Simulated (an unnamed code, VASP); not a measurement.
## V2SnO4 in VASP and in the unnamed code

```xyz
14
Lattice="-2.9994 0.0000 5.0430 2.9994 0.0000 5.0430 2.9994 5.8745 0.0000" Properties=species:S:1:pos:R:3 pbc="T T T"
V     0.7498    1.4686    4.4034
V     0.7498    1.4686    8.2040
V     2.2495    4.4059    5.6827
V     2.2495    4.4059    1.8821
Sn    0.7498    1.4686    1.2607
Sn    2.2495    4.4059    8.8254
O    -0.2795    0.4910    2.5887
O     1.7792    2.4463    2.5887
O     2.7200    2.4465    4.9758
O    -1.2203    0.4908    4.9758
O     3.2789    5.3835    7.4974
O     1.2202    3.4282    7.4974
O     0.2794    3.4280    5.1103
O     4.2197    5.3837    5.1103
```

Alike in both runs: functional PBE; k mesh 4 × 4 × 4; collinear spin; Hubbard terms V d U = 5.53 eV, J = 1.0 eV.

The unnamed code relaxed the structure, and its values are those at the end. VASP's run is a single point on that final structure, the one shown.

|  | VASP | unnamed code |
| --- | --- | --- |
| version | VASP 6.6.1 | unnamed code |
| potentials or method | VASP PAW PBE potentials, release 64 (V_sv, Sn_d, O) | PAW plane waves |
| plane-wave cutoff (eV) | 520 | 420 |
| occupations | methfessel-paxton of order 1, width 0.0102 eV | cold, width 0.0102 eV |
| valence electrons in the cell | 128 | 128 |

The unnamed code gave:

```
gap on the k mesh at the Fermi level (eV)                     : 0.84
pressure (GPa)                                                : 9.1
rms of the force components (eV/Å)                            : 0.002
net moment per atom (μB)                                      : 0.00
size of the moment on the site where the two differ most (μB) : 2.22
```

Question: What did VASP give for the same quantities?

Answer: gap on the k mesh at the Fermi level (eV): 0.37; pressure (GPa): 9.5; rms of the force components (eV/Å): 0.058; net moment per atom (μB): 0.00; size of the moment on the site where the two differ most (μB): 2.66.

Site moments also hang on the region over which each program counts them. The programs project onto different local orbitals, so the same U acts differently, and such runs can settle in different states. The unnamed code's warnings: stress scf threshold loose.

How long it took:

- unnamed code: 6.0 min of wall time on 2 threads of an Arm Neoverse V1, started by `dft run input.yaml --threads 2 --pin off --max-ram 4096MiB --backend cpu --events-out ev --progress --plain --runs-dir out`.

Each run was timed once on a host shared with other jobs, which can slow it. The unnamed code's time covers its whole relaxation, of 7 steps. The unnamed code was a development build.
